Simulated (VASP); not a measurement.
# Ir (Fd-3m) in VASP: relaxation of cell and atoms with PBEsol

Aim: the relaxation of cell and atoms of Ir with PBEsol.

Program: VASP 6.6.1. These are calculated values, not measurements. Logs are shortened: lines on timing, memory, paths and dates and some standing lists are left out, and cuts for length are marked.

## Step 1: The cell of the first run

It takes space group Fd-3m (No. 227, cubic). The conventional cell has a = 5.200 Å, b = 5.200 Å, c = 5.200 Å, α = 90.00°, β = 90.00°, γ = 90.00°. Ir (site symmetry -43m) has 4 Ir at 2.25 Å within 3.0 Å.

This isn't the form of Ir at room conditions, which is fcc.

## Step 2: Relaxation of cell and atoms, PBEsol

INCAR reads:

```
PREC     = Accurate       # precision mode
ENCUT    = 500            # plane-wave cutoff, eV
EDIFF    = 1E-7           # SCF threshold, eV
ISMEAR   = -1             # smearing method
SIGMA    = 0.05           # smearing width, eV
LREAL    = False          # projectors in reciprocal space
LASPH    = True           # aspherical terms in the spheres
NELM     = 120            # most SCF steps
ALGO     = Normal         # electronic algorithm
ISIF     = 3              # what is computed and relaxed
LWAVE    = False          # write WAVECAR
LCHARG   = False          # write CHGCAR
GGA      = PS             # functional
IBRION   = 2              # ionic algorithm
NSW      = 60             # ionic steps
EDIFFG   = -0.005         # ionic threshold
GGA_COMPAT= False        
NELMIN   = 4
```

KPOINTS reads:

```
regular mesh
0
Gamma
  13 13 13
```

POSCAR reads:

```
Ir
1.0
    0.0000000000      2.5997657580      2.5997657580
    2.5997657580      0.0000000000      2.5997657580
    2.5997657580      2.5997657580      0.0000000000
Ir
2
Direct
   -0.1250000000     -0.1250000000     -0.1250000000
    0.1250000000      0.1250000000      0.1250000000
```

Potentials or basis: VASP PAW PBE potentials, release 64 (Ir).

Started as:

```console
$ cat potpaw_PBE.64/Ir/POTCAR > POTCAR
$ mpirun -np 1 vasp_std > vasp.out
```

OUTCAR:

```text
PREC = Accurate
   ENCUT = 500
   EDIFF = 1E-7
   ISMEAR = -1
   LREAL = False
   LASPH = True
   NELM = 120
   ISIF = 3
   GGA = PS
   IBRION = 2
   NSW = 60
   EDIFFG = -0.005
   NELMIN = 4

 ion  position               nearest neighbor table
   1  0.875  0.875  0.875-   2 2.25   2 2.25   2 2.25   2 2.25
   2  0.125  0.125  0.125-   1 2.25   1 2.25   1 2.25   1 2.25

  LATTYP: Found a face centered cubic cell.
 ALAT       =     5.1995315160

  Lattice vectors:

 A1 = (   0.0000000000,   2.5997657580,   2.5997657580)
 A2 = (   2.5997657580,   0.0000000000,   2.5997657580)
 A3 = (   2.5997657580,   2.5997657580,   0.0000000000)

Analysis of symmetry for initial positions (statically):
=====================================================================
 Subroutine PRICEL returns:
 Original cell was already a primitive cell.

 Routine SETGRP: Setting up the symmetry group for a
 face centered cubic supercell.

 Subroutine GETGRP returns: Found 48 space group operations
 (whereof 12 operations were pure point group operations)
 out of a pool of 48 trial point group operations.

The static configuration has the point symmetry D_3d.
 The point group associated with its full space group is O_h .

Analysis of symmetry for dynamics (positions and initial velocities):
=====================================================================
 Subroutine PRICEL returns:
 Original cell was already a primitive cell.

 Routine SETGRP: Setting up the symmetry group for a
 face centered cubic supercell.

 Subroutine GETGRP returns: Found 48 space group operations
 (whereof 12 operations were pure point group operations)
 out of a pool of 48 trial point group operations.

The dynamic configuration has the point symmetry D_3d.
 The point group associated with its full space group is O_h .

 Subroutine INISYM returns: Found 48 space group operations
 (whereof 12 operations are pure point group operations),
 and found     1 'primitive' translations

----------------------------------------------------------------------------------------

                                     Primitive cell

  volume of cell :      35.1425

  direct lattice vectors                    reciprocal lattice vectors
     0.000000000  2.599765758  2.599765758    -0.192325019  0.192325019  0.192325019
     2.599765758  0.000000000  2.599765758     0.192325019 -0.192325019  0.192325019
     2.599765758  2.599765758  0.000000000     0.192325019  0.192325019 -0.192325019

  length of vectors
     3.676623994  3.676623994  3.676623994     0.333116705  0.333116705  0.333116705

  position of ions in fractional coordinates (direct lattice)
     0.875000000  0.875000000  0.875000000
     0.125000000  0.125000000  0.125000000

  ion indices of the primitive-cell ions
   primitive index   ion index
                 1           1
                 2           2

----------------------------------------------------------------------------------------

 KPOINTS: regular mesh

Automatic generation of k-mesh.
 Grid dimensions read from file:
 generate k-points for:   13   13   13

 Generating k-lattice:

  Cartesian coordinates                     Fractional coordinates (reciprocal lattice)
    -0.014794232  0.014794232  0.014794232     0.076923077  0.000000000  0.000000000
     0.014794232 -0.014794232  0.014794232     0.000000000  0.076923077  0.000000000
     0.014794232  0.014794232 -0.014794232     0.000000000  0.000000000  0.076923077

  Length of vectors
     0.025624362  0.025624362  0.025624362

  Shift w.r.t. Gamma in fractional coordinates (k-lattice)
     0.000000000  0.000000000  0.000000000

 Subroutine IBZKPT returns following result:
 ===========================================

 Found     84 irreducible k-points:

 Following reciprocal coordinates:
            Coordinates               Weight
  0.000000  0.000000  0.000000      1.000000
  0.076923  0.000000  0.000000      8.000000
  0.153846  0.000000  0.000000      8.000000
  0.230769  0.000000  0.000000      8.000000
  0.307692  0.000000  0.000000      8.000000
  0.384615  0.000000  0.000000      8.000000
[... 16 lines left out ...]
  0.384615  0.153846  0.000000     24.000000
  0.461538  0.153846  0.000000     24.000000
 [... further k-points ...]
   k-points           NKPTS =     84   k-points in BZ     NKDIM =     84   number of bands    NBANDS=     13
   number of dos      NEDOS =    301   number of ions     NIONS =      2
   total plane-waves  NPLWV =  21952
   dimension x,y,z NGX =    28 NGY =   28 NGZ =   28
   dimension x,y,z NGXF=    56 NGYF=   56 NGZF=   56
   ions per type =               2
   NGX,Y,Z   is equivalent  to a cutoff of  12.66, 12.66, 12.66 a.u.
   NGXF,Y,Z  is equivalent  to a cutoff of  25.32, 25.32, 25.32 a.u.
 SYSTEM =  unknown system
   PREC   = accura    normal or accurate (medium, high low for compatibility)
   ISTART =      0    job   : 0-new  1-cont  2-samecut
   ICHARG =      2    charge: 1-file 2-atom 10-const
   ISPIN  =      1    spin polarized calculation?
   LNONCOLLINEAR =      F non collinear calculations
   LSORBIT =      F    spin-orbit coupling
   LASPH  =      T    aspherical Exc in radial PAW
   ENCUT  =  500.0 eV  36.75 Ry    6.06 a.u.   6.70  6.70  6.70*2*pi/ulx,y,z
   NELM   =    120;   NELMIN=  4; NELMDL= -5     # of ELM steps
   EDIFF  = 0.1E-06   stopping-criterion for ELM
   LREAL  =      F    real-space projection
   EDIFFG = -.5E-02   stopping-criterion for IOM
   NSW    =     60    number of steps for IOM
   IBRION =      2    ionic relax: 0-MD 1-quasi-New 2-CG
   NFREE  =      1    steps in history (QN), initial steepest desc. (CG)
   ISIF   =      3    stress and relaxation
   ISYM   =      2    0-nonsym 1-usesym 2-fastsym
   POTIM  = 0.5000    time-step for ionic-motion
   TEBEG  =    0.0;   TEEND  =   0.0 temperature during run
   PSTRESS=    0.0 pullay stress
   NELECT =      18.0000    total number of electrons
   NUPDOWN=      -1.0000    fix difference up-down
   EMIN   =  10.00;   EMAX   =-10.00  energy-range for DOS
   EFERMI =   0.00;   METHOD = LEGACY
   ISMEAR =    -1;   SIGMA  =   0.05  broadening in eV -4-tet -1-fermi 0-gaus
   EFERMI_NEDOS =   21; number of points for ismear=-14 and -15
   IALGO  =     38    algorithm
   IMIX   =      4    mixing-type and parameters
     AMIX     =   0.40;   BMIX     =  1.00
     AMIX_MAG =   1.60;   BMIX_MAG =  1.00
  volume/ion in A,a.u.               =      17.57       118.58
  Fermi-wavevector in a.u.,A,eV,Ry     =   1.309850  2.475257 23.343599  1.715706
  Thomas-Fermi vector in A             =   2.440420
   LORBIT       =      0    0 simple, 1 ext, 2 COOP (PROOUT), +10 PAW based schemes
   GGA     = PS    functional components
   LHFCALC =     F    Hartree Fock is set to
   AEXX    =    0.0000 exact exchange contribution
   IVDW    =     0    specifies the selected vdW correction
   LEPSILON=     F    determine dielectric tensor
   LRPA    =     F    only Hartree local field effects (RPA)
 conjugate gradient relaxation of ions
 non-spin polarized calculation
  energy-cutoff  :      500.00
  volume of cell :       35.14
 maximum number of plane-waves:       911
   NGX = 13   NGY = 13   NGZ = 13

--------------------------------------- Ionic step        1  -------------------------------------------

 number of electron      17.9999998 magnetization

 Free energy of the ion-electron system (eV)
  ---------------------------------------------------
  ext. energy  EPLUGINS =         0.00000000
  ---------------------------------------------------
  free energy    TOTEN  =       -16.35973865 eV

  energy without entropy =      -16.34623433  energy(sigma->0) =      -16.35298649

------------------------ aborting loop because EDIFF is reached ----------------------------------------

  FORCE on cell =-STRESS in cart. coord.  units (eV):
  Direction    XX          YY          ZZ          XY          YZ          ZX
  --------------------------------------------------------------------------------------
  -------------------------------------------------------------------------------------
  Total       11.2895123     11.2895123     11.2895123     -0.0000000      0.0000000      0.0000000
  in kB      514.6987475    514.6987475    514.6987475     -0.0000000      0.0000000      0.0000000
  external PRESSURE =     514.6987475 kB  Pullay stress =       0.0000000 kB
[... 21 lines left out ...]
  energy  without entropy=      -16.3462343350  energy(sigma->0) =      -16.35298649

--------------------------------------- Ionic step        2  -------------------------------------------

 number of electron      17.9999991 magnetization

 E-fermi :   0.3533     XC(G=0):  -8.7470

 val. band max:        0.3448118534   @ k =  -0.1538   0.1538   0.0000
 cond. band min:       0.3544382105   @ k =  -0.4615   0.2308   0.0769
 fundamental gap:      0.0096263571
 Fermi energy:         0.3533008852

 k-point     1 :       0.0000    0.0000    0.0000
  band No.  band energies     occupation
      1      -4.4870      2.00000
      2      -2.0359      2.00000
      3      -2.0359      2.00000
      4      -2.0359      2.00000
      5      -1.9928      2.00000
      6      -1.9928      2.00000
      7      -0.4670      2.00000
      8      -0.4670      2.00000
      9      -0.4670      2.00000
     10       0.5367      0.04975
     11       0.5367      0.04975
     12       7.7638      0.00000
     13      10.0477      0.00000
[... 581 lines left out ...]
  energy  without entropy=      -17.2350912654  energy(sigma->0) =      -17.24416951

--------------------------------------- Ionic step        8  -------------------------------------------

 number of electron      18.0000000 magnetization

 Free energy of the ion-electron system (eV)
  ---------------------------------------------------
  ext. energy  EPLUGINS =         0.00000000
  ---------------------------------------------------
  free energy    TOTEN  =       -17.25443472 eV

  energy without entropy =      -17.23606548  energy(sigma->0) =      -17.24525010

 E-fermi :   5.4235     XC(G=0): -11.5138

 val. band max:        5.4223244302   @ k =   0.4615   0.1538   0.0769
 cond. band min:       5.4348639660   @ k =  -0.2308   0.3846   0.1538
 fundamental gap:      0.0125395358
 Fermi energy:         5.4234506283

 k-point     1 :       0.0000    0.0000    0.0000
  band No.  band energies     occupation
      1      -2.8529      2.00000
      2       0.1528      2.00000
      3       0.1528      2.00000
      4       0.5859      2.00000
      5       0.5859      2.00000
      6       0.5859      2.00000
      7       3.5999      2.00000
      8       3.5999      2.00000
      9       3.5999      2.00000
     10       6.2948      0.00000
     11       6.2948      0.00000
     12      16.3351      0.00000
     13      16.4054      0.00000
[... 397 lines left out ...]
  FREE ENERGIE OF THE ION-ELECTRON SYSTEM (eV)
  ---------------------------------------------------
  free  energy   TOTEN  =       -17.2544347179 eV

  energy  without entropy=      -17.2360654784  energy(sigma->0) =      -17.24525010

 reached required accuracy - stopping structural energy minimisation
```

It took 3.1 min on 1 thread of Intel Xeon (Emerald Rapids), shared host; peak memory 0.19 GiB.

Results:

```yaml
Free_energy: -17.2544 eV
Relaxed_volume: 20.84 Å³/atom
Relaxed_cell: a = 3.892 Å, b = 3.892 Å, c = 3.892 Å, α = 60.00°, β = 60.00°, γ = 60.00°
Space_group_after_relaxing_to_0.1_Å: Fd-3m (No. 227)
Pressure_after_relaxing: 0.0 GPa
Band_gap_on_the_k_mesh: zero (bands 9 and 10 overlap by 1.68 eV)
```

Final structure:
```yaml
crystal:
  lattice:
    - [0.00000, 2.75177, 2.75177]
    - [2.75177, 0.00000, 2.75177]
    - [2.75177, 2.75177, 0.00000]
  atoms:
    - { symbol: Ir, position: [0.87500, 0.87500, 0.87500] }
    - { symbol: Ir, position: [0.12500, 0.12500, 0.12500] }
```

Caveat: the volume moved by over 15 % at a fixed basis, so the end points are rough; the PAW data sets were made with another functional, which shifts forces and pressure a little; spin-orbit coupling is left out, which moves the levels of the heavy elements.
